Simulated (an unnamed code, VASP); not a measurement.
YNb in VASP and in the unnamed code

Contents of INCAR:

```
  ALGO = Fast
  EDIFF = 1E-6
  EDIFFG = -0.01
  ENCUT = 600
  GGA = PE
  IBRION = 2
  ISIF = 3
  ISMEAR = 0
  LASPH = True
  LCHARG = False
  LREAL = False
  LWAVE = False
  NELM = 60
  NSW = 100
  PREC = Accurate
  SIGMA = 0.1
```

KPOINTS

```
k-points
0
Gamma
  16 16 16
```

Contents of POSCAR:

```
YNb
1.0
    3.6171118387      0.0000000000      0.0000000000
    0.0000000000      3.6171118387      0.0000000000
    0.0000000000      0.0000000000      3.6171118387
Y Nb
1 1
Direct
    0.0000000000      0.0000000000      0.0000000000
    0.5000000000      0.5000000000      0.5000000000
```

Input for the unnamed code:

```yaml
crystal:
  lattice:
    - [3.6171118387, 0.0, 0.0]
    - [0.0, 3.6171118387, 0.0]
    - [0.0, 0.0, 3.6171118387]
  atoms:
    - { symbol: "Y", position: [0.0, 0.0, 0.0] }
    - { symbol: Nb, position: [0.5, 0.5, 0.5] }
basis:
  ecutwfc: 420
kpoints:
  mp_grid: { grid: [16, 16, 16] }
hamiltonian:
  xc: pbe
scf:
  occupations: { method: gaussian, width: 0.1 }
output:
  forces: true
  stress: true
  eigenvalues: true
  write_density: true
  write_potential: true
  elf: true
  volumetric_format: npy
relax:
  adjacent_minimum: "off"
  f_tol: 0.01
  max_steps: 80
  cell: { stress_tol: 0.05 }
```

Change from the starting cell: species swapped into the RbCl type (Pm-3m, No. 221).

Alike in both runs: task relaxation of cell and atoms; functional PBE; k mesh 16 × 16 × 16; occupations gaussian, width 0.1 eV; no spin polarisation.

|  | VASP | unnamed code |
| --- | --- | --- |
| version | VASP 6.6.1 | unnamed code |
| potentials or method | VASP PAW PBE potentials, release 64 (Y_sv, Nb_sv) | scalar-relativistic, plane waves, PAW |
| plane-wave cutoff (eV) | 600 | 420 |
| valence electrons in the cell | 24 | 24 |

```tsv
	VASP	unnamed code	unnamed code less VASP
gap on the k mesh at the Fermi level, each at its own relaxed structure (eV)	none	none	-
relaxed volume (Å³/atom)	23.49	23.55	+0.062
relaxed length of the cell vector where the two differ most in proportion (Å)	3.608	3.611	+0.0032
```

A gap of «none» marks a metal or a gap that the smearing closes.

How long it took:

- unnamed code: 54 s of wall time on 1 thread of an Arm Neoverse N1, started by `dft run input.yaml --threads 1 --pin off --max-ram 2048MiB --backend cpu --events-out ev --progress --plain --runs-dir out`.

Each run was timed once on a shared host, so it is rough. The unnamed code's time covers its whole relaxation, of 4 steps. The unnamed code was a development build.
